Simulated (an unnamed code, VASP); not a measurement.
**One calculation of HCl, two programs**

```
H Cl
1.0
     0.00000    2.80594    2.60062
     2.80594    0.00000    2.60062
     2.80594    2.80594    0.00000
H Cl
1 1
Cartesian
  0.0000 0.0000 0.0000
  2.8059 2.8059 2.6006
```

Change from the starting cell: strain +0.025 along x and y, -0.050 along z, atoms carried along.

Alike in both runs: task single point; functional LDA; k mesh 16 × 16 × 16; occupations gaussian, width 0.15 eV; no spin polarisation.

```csv
,VASP,unnamed code
version,VASP 6.6.1,unnamed code
potentials or method,"VASP PAW LDA potentials, release 64 (H, Cl)","scalar-relativistic, plane waves, PAW"
plane-wave cutoff (eV),520,420
valence electrons in the cell,8,8
```

VASP gave:

- gap on the k mesh at the Fermi level (eV): none
- pressure (GPa): -11.4
- traceless stress, the component that is largest in VASP (GPa): -4.05

Estimate the unnamed code's values.

gap on the k mesh at the Fermi level (eV): none; pressure (GPa): -11.4; traceless stress, the component that is largest in VASP (GPa): -4.04.

LDA's correlation is that of Perdew and Zunger in VASP and of Perdew and Wang (1992) in the unnamed code. A gap of «none» marks a metal or a gap that the smearing closes.
